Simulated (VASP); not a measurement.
# Sb5S2 (P6/mmm) in VASP: a series of runs, part 2 of 2

VASP 6.6.1. Earlier steps stand in the parts before.

## 3. Single point, PBE

The input, INCAR:

```
  ALGO = Normal
  EDIFF = 1E-6
  ENCUT = 500
  GGA = PE
  GGA_COMPAT = False
  ISIF = 2
  ISMEAR = 0
  LASPH = True
  LCHARG = True
  LELF = True
  LREAL = False
  LVHAR = True
  LWAVE = False
  NBANDS = 28
  NELM = 120
  PREC = Accurate
  SIGMA = 0.2
```

The input, KPOINTS:

```
k-points
0
Gamma
  3 3 2
```

The input, POSCAR:

```
Sb5S2
1.0
    6.3530881592      0.0000000000      0.0000000000
   -3.1765440796      5.5019357384      0.0000000000
    0.0000000000      0.0000000000      5.1356285651
Sb S
5 2
Direct
    0.5000000000      0.0000000000      0.5000000000
    0.0000000000      0.5000000000      0.5000000000
    0.5000000000      0.5000000000      0.5000000000
    0.3333333333      0.6666666667      0.0000000000
    0.6666666667      0.3333333333      0.0000000000
    0.0000000000      0.0000000000      0.5000000000
    0.0000000000      0.0000000000      0.0000000000
```

Potentials or basis: VASP PAW PBE potentials, release 64 (Sb, S).

The run is started by

```sh
$ cat potpaw_PBE.64/Sb/POTCAR potpaw_PBE.64/S/POTCAR > POTCAR
$ mpirun -np 1 vasp_std > vasp.out
```

OUTCAR:

```text
EDIFF = 1E-6
   ENCUT = 500
   GGA = PE
   ISIF = 2
   ISMEAR = 0
   LASPH = True
   LREAL = False
   NELM = 120
   PREC = Accurate

 ion  position               nearest neighbor table
   1  0.500  0.000  0.500-   4 3.16   5 3.16   4 3.16   5 3.16   6 3.18   6 3.18   2 3.18   3 3.18
                             3 3.18   2 3.18
   2  0.000  0.500  0.500-   4 3.16   5 3.16   4 3.16   5 3.16   3 3.18   3 3.18   6 3.18   6 3.18
                             1 3.18   1 3.18
   3  0.500  0.500  0.500-   4 3.16   5 3.16   4 3.16   5 3.16   2 3.18   2 3.18   6 3.18   1 3.18
[... 384 lines left out ...]
  Total       -0.5125628     -0.5125628      0.0831690      0.0000000      0.0000000      0.0000000
  in kB       -4.5747112     -4.5747112      0.7422976      0.0000000      0.0000000      0.0000000
  external PRESSURE =      -2.8023749 kB  Pullay stress =       0.0000000 kB

 VOLUME and BASIS-vectors are now :
 -----------------------------------------------------------------------------
  energy-cutoff  :      500.00
  volume of cell :      179.51
      direct lattice vectors                 reciprocal lattice vectors
     6.353088159  0.000000000  0.000000000     0.157403766  0.090877106  0.000000000
    -3.176544080  5.501935738  0.000000000     0.000000000  0.181754213  0.000000000
     0.000000000  0.000000000  5.135628565     0.000000000  0.000000000  0.194718132

 POSITION                                       TOTAL-FORCE (eV/Angst)
 -----------------------------------------------------------------------------------
      3.17654      0.00000      2.56781         0.000000     -0.000000     -0.000000
     -1.58827      2.75097      2.56781         0.000000     -0.000000     -0.000000
      1.58827      2.75097      2.56781         0.000000     -0.000000     -0.000000
     -0.00000      3.66796      0.00000        -0.000000      0.000000     -0.000000
      3.17654      1.83398      0.00000         0.000000     -0.000000      0.000000
      0.00000      0.00000      2.56781         0.000000     -0.000000     -0.000000
      0.00000      0.00000      0.00000         0.000000     -0.000000     -0.000000
 -----------------------------------------------------------------------------------
    total drift:                               -0.000000     -0.000000     -0.000000

  FREE ENERGIE OF THE ION-ELECTRON SYSTEM (eV)
  ---------------------------------------------------
  free  energy   TOTEN  =       -26.2111233371 eV

  energy  without entropy=      -26.1381284313  energy(sigma->0) =      -26.17462588
```

stdout:

```text
POSCAR found type information on POSCAR SbS
 POSCAR found :  2 types and       7 ions
 scaLAPACK will be used
 LDA part: xc-table for (Slater+PW92), standard interpolation
 POSCAR, INCAR and KPOINTS ok, starting setup
 FFT: planning ... GRIDC
 FFT: planning ... GRID_SOFT
 FFT: planning ... GRID
 WAVECAR not read
 entering main loop
```

Wall time 27 s (1 thread of Intel Xeon 8481C, shared host); peak memory 0.28 GiB.

What came out:

| Property | Result |
| --- | --- |
| Free energy | -26.2111 eV |
| Pressure | -0.3 GPa |
| Band gap on the k mesh | zero (an odd number of electrons rules out a gap without spin polarisation) |

Stress tensor (GPa, compression positive):
```
-0.46  0.00  0.00
 0.00 -0.46  0.00
 0.00  0.00  0.07
```

Caveat: the k points lie up to 0.61 Å⁻¹ apart, too coarse for converged energies and pressures of a metal; spin-orbit coupling is left out, which moves the levels of the heavy elements; an odd number of electrons without spin polarisation forces a metal; a magnetic or distorted state may lie lower.

## 4. Single point, PBE

This run uses another cell than the first one, of 30.81 Å³/atom.

The input, INCAR:

```
ALGO = Normal
EDIFF = 1E-6
ENCUT = 500
GGA = PE
GGA_COMPAT = False
ISIF = 2
ISMEAR = 0
LASPH = True
LCHARG = True
LELF = True
LREAL = False
LVHAR = True
LWAVE = False
NBANDS = 28
NELM = 120
PREC = Accurate
SIGMA = 0.2
```

The input, KPOINTS:

```
k-points
0
Gamma
  4 4 2
```

The input, POSCAR:

```
Sb5S2
1.0
    5.5068453275      0.0000000000      0.0000000000
   -2.7534226637      4.7690679483      0.0000000000
    0.0000000000      0.0000000000      8.2129084605
Sb S
5 2
Direct
    0.3333333333      0.6666666667      0.1937426524
    0.3333333333      0.6666666667      0.8062573476
    0.6666666667      0.3333333333      0.8062573476
    0.6666666667      0.3333333333      0.1937426524
    0.0000000000      0.0000000000      0.0000000000
    0.3333333333      0.6666666667      0.5000000000
    0.6666666667      0.3333333333      0.5000000000
```

The run is started by

```sh
$ cat potpaw_PBE.64/Sb/POTCAR potpaw_PBE.64/S/POTCAR > POTCAR
$ mpirun -np 1 vasp_std > vasp.out
```

Wall time 52 s (1 thread of Intel Xeon 8481C, shared host); peak memory 0.3 GiB.

The run converged. Its results:

```
Free energy            : -26.5770 eV
Pressure               : -0.3 GPa
Largest force          : 0.031 eV/Å
Band gap on the k mesh : zero (an odd number of electrons rules out a gap without spin polarisation)
```

Forces in eV/Å, atoms in the order of the input:
```
Sb   0.000  0.000 -0.031
Sb   0.000  0.000  0.031
Sb   0.000  0.000  0.031
Sb   0.000  0.000 -0.031
Sb   0.000  0.000  0.000
S    0.000  0.000  0.000
S    0.000  0.000  0.000
```

Stress tensor (GPa, compression positive):
```
-0.29  0.00  0.00
 0.00 -0.29  0.00
 0.00  0.00 -0.40
```

Levels at points of the mesh, in eV from the Fermi level:
```tsv
k point	band 16	band 17	band 18	band 19	band 20	band 21	band 22	band 23
(0.00, 0.00, 0.00)	-1.76	-1.76	-1.57	-0.55	-0.55	0.03	0.56	0.91
(0.50, 0.00, 0.00)	-1.09	-0.69	-0.18	0.03	0.65	1.14	1.58	2.25
(0.00, 0.00, 0.50)	-0.96	-0.96	-0.87	-0.87	-0.40	1.62	1.74	1.74
(0.50, 0.00, 0.50)	-0.99	-0.13	0.10	0.62	1.26	1.96	2.17	2.34
```

Caveat: the k points lie up to 0.38 Å⁻¹ apart, too coarse for converged energies and pressures of a metal; spin-orbit coupling is left out, which moves the levels of the heavy elements; an odd number of electrons without spin polarisation forces a metal; a magnetic or distorted state may lie lower.

## 5. Summary

```csv
cell,k mesh,gap on the mesh (eV),pressure (GPa)
"a = 6.346, b = 6.346, c = 5.141 Å, angles 90.0, 90.0, 120.0°, 7 atoms, atomic positions A",3 × 3 × 2,none,-0.2
"a = 6.353, b = 6.353, c = 5.136 Å, angles 90.0, 90.0, 120.0°, 7 atoms, atomic positions A",3 × 3 × 2,none,-0.3
"a = 5.507, b = 5.507, c = 8.213 Å, angles 90.0, 90.0, 120.0°, 7 atoms, atomic positions B",4 × 4 × 2,none,-0.3
```

Alike in all rows: task single point; level PBE; potentials or basis VASP PAW PBE potentials, release 64 (Sb, S); no spin polarisation; cutoff (eV) 500; smearing gaussian 0.2 eV.

Caveats: all runs use coarse meshes; spin-orbit coupling is left out, which moves the levels of the heavy elements; an odd number of electrons without spin polarisation forces a metal; a magnetic or distorted state may lie lower.

Absolute energies hang on the potentials; compare differences alone.
